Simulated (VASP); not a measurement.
Wanted: the native input for a VASP 6.6.1 run.

* Task: dielectric tensor
* Functional: PBE
* Potentials or basis: VASP PAW PBE potentials, release 64 (Bi_d, S)
* Cutoff: 400 eV
* k mesh: 6 × 6 × 6
* Occupations: gaussian, width 0.01 eV
* Spin: no spin polarisation
* Dipole correction: no
* Further INCAR settings: ALGO = Normal; EDIFF = 1e-08

The structure of Bi2S3 lies in POSCAR:

```
Bi2S3
1.0
    2.0076338990      1.1591079720      9.3599410043
   -2.0076338990      1.1591079720      9.3599410043
    0.0000000000     -2.3182159440      9.3599410043
Bi S
2 3
Direct
    0.3996782764      0.3996782764      0.3996782764
    0.6003217236      0.6003217236      0.6003217236
    0.2159356813      0.2159356813      0.2159356813
    0.7840643187      0.7840643187      0.7840643187
    0.0000000000      0.0000000000      0.0000000000
```

The input as run:

INCAR

```
SYSTEM = Bi2S3
PREC = Accurate
ENCUT = 400
EDIFF = 1E-8
ISMEAR = 0
SIGMA = 0.01
LREAL = .FALSE.
LASPH = .TRUE.
NELM = 120
ALGO = Normal
ISIF = 2
LWAVE = .FALSE.
LCHARG = .FALSE.
GGA = PE
LEPSILON = .TRUE.
GGA_COMPAT = .FALSE.
```

KPOINTS

```
Automatic mesh
0
G
  6 6 6
  0 0 0
```

Potentials or basis: VASP PAW PBE potentials, release 64 (Bi_d, S).

Launch:

```console
$ cat potpaw_PBE.64/Bi_d/POTCAR potpaw_PBE.64/S/POTCAR > POTCAR
$ mpirun -np 1 vasp_std > vasp.out
```

Results of the run:

```yaml
Band_gap_on_the_k_mesh: 0.75 eV
Electronic_dielectric_tensor_diagonal: 15.17, 15.17, 9.12
Born_charges_mean_of_the_diagonal: Bi +4.80; S -2.91, -3.79 (each value once) e
```

Caveat: spin-orbit coupling is left out, which moves the levels of the heavy elements.

It took 42 min on 1 thread of Intel(R) Xeon(R) 6975P-C (Granite Rapids), on a shared host, peak memory 0.92 GiB.
